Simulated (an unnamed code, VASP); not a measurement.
Two plane-wave programs on ZrFePb2O6

File INCAR:

```
  PREC = Accurate
  ENCUT = 520
  EDIFF = 1E-6
  ISMEAR = -1
  SIGMA = 0.02
  LREAL = F
  LASPH = T
  NELM = 200
  ALGO = Normal
  ISIF = 2
  LWAVE = F
  LCHARG = F
  ISPIN = 2
  MAGMOM = 0 0 0 0 0 0 0 0 0 0.4
  LORBIT = 11
  LMAXMIX = 4
  LDAU = T
  LDAUTYPE = 2
  LDAUL = -1 -1 -1 2
  LDAUU = 0 0 0 3
  LDAUJ = 0 0 0 0
  LDAUPRINT = 1
  GGA = PE
  NBANDS = 57
  GGA_COMPAT = F
```

Contents of KPOINTS:

```
regular mesh
0
Gamma
  3 2 2
```

The input POSCAR:

```
ZrFePb2O6
1.0
    4.1340000000      0.0000000000      0.0000000000
    0.0000000000      5.8900000000      0.0000000000
    0.0000000000      0.0000000000      5.8970000000
Pb O Zr Fe
2 6 1 1
Direct
    0.9968171500      0.0157058700      0.9965437200
    0.0065115100      0.5084064300      0.5024296300
    0.4808347200      0.2628680800      0.2134458400
    0.5059865800      0.7439535800      0.2233607500
    0.9940592100      0.5023366800      0.9783567800
    0.5143185800      0.7599181900      0.7174416200
    0.4939448100      0.2357381300      0.7292261300
    0.0035026400      0.9957908100      0.4793704500
    0.4919395200      0.4947165600      0.9653618500
    0.4960415100      0.9957286600      0.4685153100
```

Input for the unnamed code:

```yaml
crystal:
  lattice:
    - [4.134, 0.0, 0.0]
    - [0.0, 5.89, 0.0]
    - [0.0, 0.0, 5.897]
  atoms:
    - { symbol: Pb, position: [0.99681715, 0.01570587, 0.99654372] }
    - { symbol: O, position: [0.48083472, 0.26286808, 0.21344584] }
    - { symbol: O, position: [0.50598658, 0.74395358, 0.22336075] }
    - { symbol: O, position: [0.99405921, 0.50233668, 0.97835678] }
    - { symbol: Zr, position: [0.49193952, 0.49471656, 0.96536185] }
    - { symbol: Pb, position: [0.00651151, 0.50840643, 0.50242963] }
    - { symbol: O, position: [0.51431858, 0.75991819, 0.71744162] }
    - { symbol: O, position: [0.49394481, 0.23573813, 0.72922613] }
    - { symbol: O, position: [0.00350264, 0.99579081, 0.47937045] }
    - { symbol: Fe, position: [0.49604151, 0.99572866, 0.46851531], spin: 0.4 }
magnetization:
  spin_polarized: true
hamiltonian:
  xc: pbe
  pseudopotentials: { kind: paw }
  hubbard: { sites: [{ species: Fe, l: d, u_eff: 3.0 }] }
basis:
  ecutwfc: 420
kpoints:
  mp_grid: { grid: [3, 2, 2] }
scf:
  occupations: { method: fermi_dirac, width: 0.02 }
  lower_state_search: standard
output:
  forces: true
  stress: true
  write_density: true
  write_potential: true
  elf: true
  volumetric_format: npy
```

Alike in both runs: task single point; functional PBE; k mesh 3 × 2 × 2; occupations fermi-dirac, width 0.02 eV; collinear spin; Hubbard terms Fe d U = 3.0 eV.

|  | VASP | unnamed code |
| --- | --- | --- |
| version | VASP 6.6.1 | unnamed code |
| potentials or method | VASP PAW PBE potentials, release 64 (Pb_d, O, Zr_sv, Fe), cutoff 520 eV | PAW, plane waves, scalar-relativistic |
| valence electrons in the cell | 84 | 92 |

```csv
,VASP,unnamed code,unnamed code less VASP
pressure (GPa),-6.6,-6.5,+0.05
rms of the force components (eV/Å),0.667,0.659,-0.0078
net moment per atom (μB),0.41,0.40,-0.005
size of the moment on the site where the two differ most (μB),3.87,3.61,-0.263
```

Site moments also hang on the region over which each program counts them. The programs project onto different local orbitals, so the same U acts differently, and such runs can settle in different states. VASP's potentials hold 84 valence electrons a cell and the unnamed code's 92, so a difference there can come from the potentials and not from the codes. The unnamed code's warnings: filled band counts differ across k points.

The k mesh is coarse, so the values compare programs but aren't converged. Spin-orbit coupling is off throughout.

Time and hardware:

|  | unnamed code | VASP |
| --- | --- | --- |
| wall time | 12 s | not given |
| run on | 4 threads | 1 core |
| processor | Arm Neoverse V1 | virtual AMD Turin |
| launch command | `dft run input.yaml --threads 4 --pin off --max-ram 9216MiB --backend cpu --events-out ev --progress --plain --runs-dir out` | `mpirun -np 1 vasp_std > vasp.out` |

Each run was timed once on a host shared with other jobs, which can slow it. A run may also have computed things that aren't shown. The unnamed code was a development build. These times show the scale of the cost.
